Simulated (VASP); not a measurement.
# Mg5SnN2 (P6/mmm) in VASP: relaxation of cell and atoms with PBE

Aim: the relaxation of cell and atoms of Mg5SnN2 with PBE.

Program: VASP 6.6.1. These are calculated values, not measurements. Logs are shortened: lines on timing, memory, paths and dates and some standing lists are left out, and cuts for length are marked.

### 1 The cell of the first run

The structure is hexagonal, space group P6/mmm (No. 191). The conventional cell has a = 5.050 Å, b = 5.050 Å, c = 6.002 Å, α = 90.00°, β = 90.00°, γ = 120.00°. Within 2.3 Å of Mg (site symmetry 3m) lie 1 N at 1.76 Å. Within 3.8 Å of Mg (site symmetry 6/mmm) lie 6 N at 2.92 Å and 2 Sn at 3.00 Å and 12 Mg at 3.40 Å. Sn (site symmetry 6/mmm) has 14 Mg at 3.00 to 3.17 Å within 4.0 Å. N (site symmetry -6m2) has 2 Mg at 1.76 Å within 2.3 Å.

The cell was generated, and may not be a known phase.

### 2 Relaxation of cell and atoms, PBE

INCAR reads:

```
  ALGO = Normal
  EDIFF = 1E-7
  EDIFFG = -0.08
  ENCUT = 600
  GGA = PE
  GGA_COMPAT = False
  IBRION = 2
  ISIF = 3
  ISMEAR = 0
  LASPH = True
  LCHARG = False
  LREAL = False
  LWAVE = False
  NELM = 120
  NELMIN = 4
  NSW = 36
  PREC = Accurate
  SIGMA = 0.15
```

KPOINTS reads:

```
k-points
0
Gamma
  3 3 2
```

POSCAR reads:

```
Mg5SnN2
1.0
    5.0499215000      0.0000000000      0.0000000000
   -2.5249607500      4.3733603100      0.0000000000
    0.0000000000      0.0000000000      6.0019712500
Mg Sn N
5 1 2
Direct
    0.3333333300      0.6666666700      0.2928077100
    0.6666666700      0.3333333300      0.2928077100
    0.6666666700      0.3333333300      0.7071922900
    0.3333333300      0.6666666700      0.7071922900
    0.0000000000      0.0000000000      0.0000000000
    0.0000000000      0.0000000000      0.5000000000
    0.3333333300      0.6666666700      0.0000000000
    0.6666666700      0.3333333300      0.0000000000
```

Potentials or basis: VASP PAW PBE potentials, release 64 (Mg, Sn_d, N).

On the command line:

```
$ cat potpaw_PBE.64/Mg/POTCAR potpaw_PBE.64/Sn_d/POTCAR potpaw_PBE.64/N/POTCAR > POTCAR
$ mpirun -np 1 vasp_std > vasp.out
```

OUTCAR:

```text
EDIFF = 1E-7
   EDIFFG = -0.08
   ENCUT = 600
   GGA = PE
   IBRION = 2
   ISIF = 3
   ISMEAR = 0
   LASPH = True
   LREAL = False
   NELM = 120
   NELMIN = 4
   NSW = 36
   PREC = Accurate

 ion  position               nearest neighbor table
   1  0.333  0.667  0.293-   7 1.76   4 2.49   2 2.92   2 2.92   2 2.92   6 3.17   6 3.17   6 3.17
                             5 3.40   5 3.40   5 3.40   4 3.51
   2  0.667  0.333  0.293-   8 1.76   3 2.49   1 2.92   1 2.92   1 2.92   6 3.17   6 3.17   6 3.17
                             5 3.40   5 3.40   5 3.40   3 3.51
   3  0.667  0.333  0.707-   8 1.76   2 2.49   4 2.92   4 2.92   4 2.92   6 3.17   6 3.17   6 3.17
                             5 3.40   5 3.40   5 3.40   2 3.51
   4  0.333  0.667  0.707-   7 1.76   1 2.49   3 2.92   3 2.92   3 2.92   6 3.17   6 3.17   6 3.17
                             5 3.40   5 3.40   5 3.40   1 3.51
   5  0.000  0.000  0.000-   6 3.00   6 3.00   3 3.40   4 3.40   1 3.40   2 3.40   2 3.40   3 3.40
                             1 3.40   4 3.40   2 3.40   3 3.40   1 3.40   4 3.40
   6  0.000  0.000  0.500-   5 3.00   5 3.00   3 3.17   4 3.17   1 3.17   2 3.17   2 3.17   3 3.17
                             1 3.17   4 3.17   2 3.17   3 3.17   1 3.17   4 3.17
   7  0.333  0.667  0.000-   1 1.76   4 1.76
   8  0.667  0.333  0.000-   2 1.76   3 1.76

  LATTYP: Found a hexagonal cell.
 ALAT       =     5.0499215000
 C/A-ratio  =     1.1885276335

  Lattice vectors:

 A1 = (   5.0499215000,   0.0000000000,   0.0000000000)
 A2 = (  -2.5249607500,   4.3733603100,   0.0000000000)
 A3 = (   0.0000000000,   0.0000000000,   6.0019712500)

Analysis of symmetry for initial positions (statically):
=====================================================================
 Subroutine PRICEL returns:
 Original cell was already a primitive cell.

 Routine SETGRP: Setting up the symmetry group for a
 hexagonal supercell.

 Subroutine GETGRP returns: Found 24 space group operations
 (whereof 24 operations were pure point group operations)
 out of a pool of 24 trial point group operations.

The static configuration has the point symmetry D_6h.

Analysis of symmetry for dynamics (positions and initial velocities):
=====================================================================
 Subroutine PRICEL returns:
 Original cell was already a primitive cell.

 Routine SETGRP: Setting up the symmetry group for a
 hexagonal supercell.

 Subroutine GETGRP returns: Found 24 space group operations
 (whereof 24 operations were pure point group operations)
 out of a pool of 24 trial point group operations.

The dynamic configuration has the point symmetry D_6h.

 Subroutine INISYM returns: Found 24 space group operations
 (whereof 24 operations are pure point group operations),
 and found     1 'primitive' translations

----------------------------------------------------------------------------------------

                                     Primitive cell

  volume of cell :     132.5543

  direct lattice vectors                    reciprocal lattice vectors
     5.049921500  0.000000000  0.000000000     0.198022880  0.114328563  0.000000000
    -2.524960750  4.373360310  0.000000000     0.000000000  0.228657126  0.000000000
     0.000000000  0.000000000  6.001971250     0.000000000  0.000000000  0.166611928

  length of vectors
     5.049921500  5.049921503  6.001971250     0.228657126  0.228657126  0.166611928

  position of ions in fractional coordinates (direct lattice)
     0.333333330  0.666666670  0.292807710
     0.666666670  0.333333330  0.292807710
     0.666666670  0.333333330  0.707192290
     0.333333330  0.666666670  0.707192290
     0.000000000  0.000000000  0.000000000
     0.000000000  0.000000000  0.500000000
     0.333333330  0.666666670  0.000000000
     0.666666670  0.333333330  0.000000000

  ion indices of the primitive-cell ions
   primitive index   ion index
                 1           1
                 2           2
                 3           3
                 4           4
                 5           5
                 6           6
                 7           7
                 8           8

----------------------------------------------------------------------------------------

 KPOINTS: k-points

Automatic generation of k-mesh.
 Grid dimensions read from file:
 generate k-points for:    3    3    2

 Generating k-lattice:

  Cartesian coordinates                     Fractional coordinates (reciprocal lattice)
     0.066007627  0.038109521  0.000000000     0.333333333  0.000000000  0.000000000
     0.000000000  0.076219042  0.000000000     0.000000000  0.333333333  0.000000000
     0.000000000  0.000000000  0.083305964     0.000000000  0.000000000  0.500000000

  Length of vectors
     0.076219042  0.076219042  0.083305964

  Shift w.r.t. Gamma in fractional coordinates (k-lattice)
     0.000000000  0.000000000  0.000000000

 Subroutine IBZKPT returns following result:
 ===========================================

 Found      6 irreducible k-points:

 Following reciprocal coordinates:
            Coordinates               Weight
  0.000000  0.000000  0.000000      1.000000
  0.333333  0.000000  0.000000      6.000000
  0.333333  0.333333  0.000000      2.000000
  0.000000  0.000000  0.500000      1.000000
  0.333333  0.000000  0.500000      6.000000
  0.333333  0.333333  0.500000      2.000000
   k-points           NKPTS =      6   k-points in BZ     NKDIM =      6   number of bands    NBANDS=     22
   number of dos      NEDOS =    301   number of ions     NIONS =      8
   total plane-waves  NPLWV =  76800
   dimension x,y,z NGX =    40 NGY =   40 NGZ =   48
   dimension x,y,z NGXF=    80 NGYF=   80 NGZF=   96
   ions per type =               5   1   2
   NGX,Y,Z   is equivalent  to a cutoff of  13.17, 13.17, 13.30 a.u.
   NGXF,Y,Z  is equivalent  to a cutoff of  26.34, 26.34, 26.59 a.u.
 SYSTEM =  unknown system
   PREC   = accura    normal or accurate (medium, high low for compatibility)
   ISTART =      0    job   : 0-new  1-cont  2-samecut
   ICHARG =      2    charge: 1-file 2-atom 10-const
   ISPIN  =      1    spin polarized calculation?
   LNONCOLLINEAR =      F non collinear calculations
   LSORBIT =      F    spin-orbit coupling
   LASPH  =      T    aspherical Exc in radial PAW
   ENCUT  =  600.0 eV  44.10 Ry    6.64 a.u.  10.09 10.09 11.99*2*pi/ulx,y,z
   NELM   =    120;   NELMIN=  4; NELMDL= -5     # of ELM steps
   EDIFF  = 0.1E-06   stopping-criterion for ELM
   LREAL  =      F    real-space projection
   EDIFFG = -.8E-01   stopping-criterion for IOM
   NSW    =     36    number of steps for IOM
   IBRION =      2    ionic relax: 0-MD 1-quasi-New 2-CG
   NFREE  =      1    steps in history (QN), initial steepest desc. (CG)
   ISIF   =      3    stress and relaxation
   ISYM   =      2    0-nonsym 1-usesym 2-fastsym
   POTIM  = 0.5000    time-step for ionic-motion
   TEBEG  =    0.0;   TEEND  =   0.0 temperature during run
   PSTRESS=    0.0 pullay stress
   NELECT =      34.0000    total number of electrons
   NUPDOWN=      -1.0000    fix difference up-down
   EMIN   =  10.00;   EMAX   =-10.00  energy-range for DOS
   EFERMI =   0.00;   METHOD = LEGACY
   ISMEAR =     0;   SIGMA  =   0.15  broadening in eV -4-tet -1-fermi 0-gaus
   EFERMI_NEDOS =   21; number of points for ismear=-14 and -15
   IALGO  =     38    algorithm
   IMIX   =      4    mixing-type and parameters
     AMIX     =   0.40;   BMIX     =  1.00
     AMIX_MAG =   1.60;   BMIX_MAG =  1.00
  volume/ion in A,a.u.               =      16.57       111.82
  Fermi-wavevector in a.u.,A,eV,Ry     =   1.040167  1.965631 14.720797  1.081948
  Thomas-Fermi vector in A             =   2.174731
   LORBIT       =      0    0 simple, 1 ext, 2 COOP (PROOUT), +10 PAW based schemes
   GGA     = PE    functional components
   LHFCALC =     F    Hartree Fock is set to
   AEXX    =    0.0000 exact exchange contribution
   IVDW    =     0    specifies the selected vdW correction
   LEPSILON=     F    determine dielectric tensor
   LRPA    =     F    only Hartree local field effects (RPA)
 conjugate gradient relaxation of ions
 non-spin polarized calculation
 Gauss-broadening in eV      SIGMA  =   0.15
  energy-cutoff  :      600.00
  volume of cell :      132.55
 maximum number of plane-waves:      4464
   NGX = 21   NGY = 21   NGZ = 23

--------------------------------------- Ionic step        1  -------------------------------------------

 number of electron      34.0000001 magnetization

 Free energy of the ion-electron system (eV)
  ---------------------------------------------------
  ext. energy  EPLUGINS =         0.00000000
  ---------------------------------------------------
  free energy    TOTEN  =       -23.63579700 eV

  energy without entropy =      -23.53028856  energy(sigma->0) =      -23.58304278

 E-fermi :   4.2035     XC(G=0):  -9.6501

 val. band max:        4.2019863944   @ k =   0.3333   0.0000   0.5000
 cond. band min:       4.3112596168   @ k =   0.0000   0.0000   0.0000
 fundamental gap:      0.1092732224
 Fermi energy:         4.2034575629

 k-point     1 :       0.0000    0.0000    0.0000
  band No.  band energies     occupation
      1     -16.6091      2.00000
      2     -16.6091      2.00000
      3     -16.5737      2.00000
      4     -16.5737      2.00000
      5     -16.5696      2.00000
      6      -9.0382      2.00000
[... 472 lines left out ...]
  energy  without entropy=      -25.3084595861  energy(sigma->0) =      -25.35945571

--------------------------------------- Ionic step        9  -------------------------------------------

 number of electron      34.0000003 magnetization

 Free energy of the ion-electron system (eV)
  ---------------------------------------------------
  ext. energy  EPLUGINS =         0.00000000
  ---------------------------------------------------
  free energy    TOTEN  =       -25.41268186 eV

  energy without entropy =      -25.30956206  energy(sigma->0) =      -25.36112196

 E-fermi :   3.6508     XC(G=0):  -9.3048

 val. band max:        3.6437365290   @ k =   0.3333   0.0000   0.5000
 cond. band min:       3.6591416980   @ k =   0.0000   0.0000   0.0000
 fundamental gap:      0.0154051690
 Fermi energy:         3.6508315657

 k-point     1 :       0.0000    0.0000    0.0000
  band No.  band energies     occupation
      1     -17.1117      2.00000
      2     -17.1117      2.00000
      3     -17.1033      2.00000
      4     -17.1033      2.00000
      5     -17.0913      2.00000
      6      -9.5430      2.00000
[... 174 lines left out ...]
  FREE ENERGIE OF THE ION-ELECTRON SYSTEM (eV)
  ---------------------------------------------------
  free  energy   TOTEN  =       -25.4126818564 eV

  energy  without entropy=      -25.3095620600  energy(sigma->0) =      -25.36112196

 reached required accuracy - stopping structural energy minimisation
```

It took 3.7 min on 1 thread of Intel Xeon (Emerald Rapids), shared host; peak memory 0.28 GiB.

What came out:

| Quantity | Value |
| --- | --- |
| Free energy | -25.4127 eV |
| Relaxed volume | 18.37 Å³/atom |
| Relaxed cell | a = 5.028 Å, b = 5.028 Å, c = 6.713 Å, α = 90.00°, β = 90.00°, γ = 120.00° |
| Space group after relaxing (to 0.1 Å) | P6/mmm (No. 191) |
| Energy gained by relaxing | 222.1 meV/atom |
| Ionic steps | 9 |
| Pressure after relaxing | 0.2 GPa |
| Largest force after relaxing | 0.070 eV/Å |
| Band gap on the k mesh | zero (bands 17 and 18 overlap by 0.55 eV) |

Forces on the atoms (eV/Å):
```
Mg   0.000  0.000  0.070
Mg   0.000  0.000  0.070
Mg   0.000  0.000 -0.070
Mg   0.000  0.000 -0.070
Mg   0.000  0.000  0.000
Sn   0.000  0.000  0.000
N    0.000  0.000  0.000
N    0.000  0.000  0.000
```

The path:
```tsv
step	energy change (eV)	largest force (eV/Å)	pressure (GPa)	volume (Å³)
1	0.0000	2.1936	15.59	132.55
2	-0.3958	1.5902	-6.57	163.91
3	-1.6005	1.1102	-0.25	146.72
4	-1.6044	1.0648	0.07	146.23
5	-1.6054	1.0322	0.30	145.89
6	-1.7446	0.4461	-0.34	147.30
7	-1.7745	0.1093	-0.57	148.36
8	-1.7747	0.0928	-0.58	148.42
9	-1.7769	0.0701	0.18	146.96
```

Final structure:
```yaml
crystal:
  lattice:
    - [5.02761, 0.00000, 0.00000]
    - [-2.51381, 4.35404, 0.00000]
    - [0.00000, 0.00000, 6.71346]
  atoms:
    - { symbol: Mg, position: [0.33333, 0.66667, 0.28999] }
    - { symbol: Mg, position: [0.66667, 0.33333, 0.28999] }
    - { symbol: Mg, position: [0.66667, 0.33333, 0.71001] }
    - { symbol: Mg, position: [0.33333, 0.66667, 0.71001] }
    - { symbol: Mg, position: [0.00000, 0.00000, 0.00000] }
    - { symbol: Sn, position: [0.00000, 0.00000, 0.50000] }
    - { symbol: N, position: [0.33333, 0.66667, 0.00000] }
    - { symbol: N, position: [0.66667, 0.33333, 0.00000] }
```

Caveat: the k points lie up to 0.48 Å⁻¹ apart in the final cell, too coarse for converged energies and pressures of a metal; spin-orbit coupling is left out, which moves the levels of the heavy elements; the relaxation stopped at a loose force limit of 0.08 eV/Å, so its end isn't a converged minimum.
